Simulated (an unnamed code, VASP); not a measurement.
SiO2: VASP beside the unnamed code

```
Si O
1.0
     5.02014    0.00000    0.00000
    -2.51007    4.72798    0.00000
     0.00000    0.00000    5.50896
Si O
3 6
Direct
  0.47651 0.00000 0.33333
  0.00000 0.47651 0.66667
  0.52349 0.52349 0.00000
  0.41446 0.25578 0.20544
  0.74422 0.15869 0.53877
  0.84131 0.58554 0.87211
  0.25578 0.41446 0.79456
  0.15869 0.74422 0.46123
  0.58554 0.84131 0.12789
```

Change from the starting cell: strain +0.0875 x Voigt [0, 1, 0, 0, 0, 0], atoms carried along.

Alike in both runs: task single point; functional PBE; k mesh 6 × 6 × 4; occupations gaussian, width 0.05 eV; no spin polarisation.

|  | VASP | unnamed code |
| --- | --- | --- |
| version | VASP 6.6.1 | unnamed code |
| potentials or method | VASP PAW PBE potentials, release 64 (Si, O) | scalar-relativistic, plane waves, PAW |
| plane-wave cutoff (eV) | 600 | 420 |
| valence electrons in the cell | 48 | 48 |

|  | VASP | unnamed code | unnamed code less VASP |
| --- | --- | --- | --- |
| gap on the k mesh at the Fermi level (eV) | 4.80 | 4.81 | +0.007 |
| least direct gap on the mesh (eV) | 5.07 | 5.07 | +0.005 |
| pressure (GPa) | -12.4 | -12.2 | +0.18 |
| traceless stress, the component that is largest in VASP (GPa) | -10.06 | -9.99 | +0.079 |
| rms of the force components (eV/Å) | 0.741 | 0.731 | -0.0099 |

Atom by atom the forces differ by 0.012 eV/Å (rms over components).

How long it took:

|  | VASP | unnamed code |
| --- | --- | --- |
| wall time | not given | 3.9 s |
| run on | 1 core | 2 threads |
| processor | virtual AMD Turin | Intel Xeon 6975P-C (Granite Rapids) |
| launch command | `mpirun -np 1 vasp_std > vasp.out` | `dft run input.yaml --threads 2 --pin off --max-ram 5120MiB --backend cpu --events-out ev --progress --plain --runs-dir out` |

Each run was timed once on a host shared with other jobs, which can slow it. A run may also have computed things that aren't shown. The unnamed code was a development build.
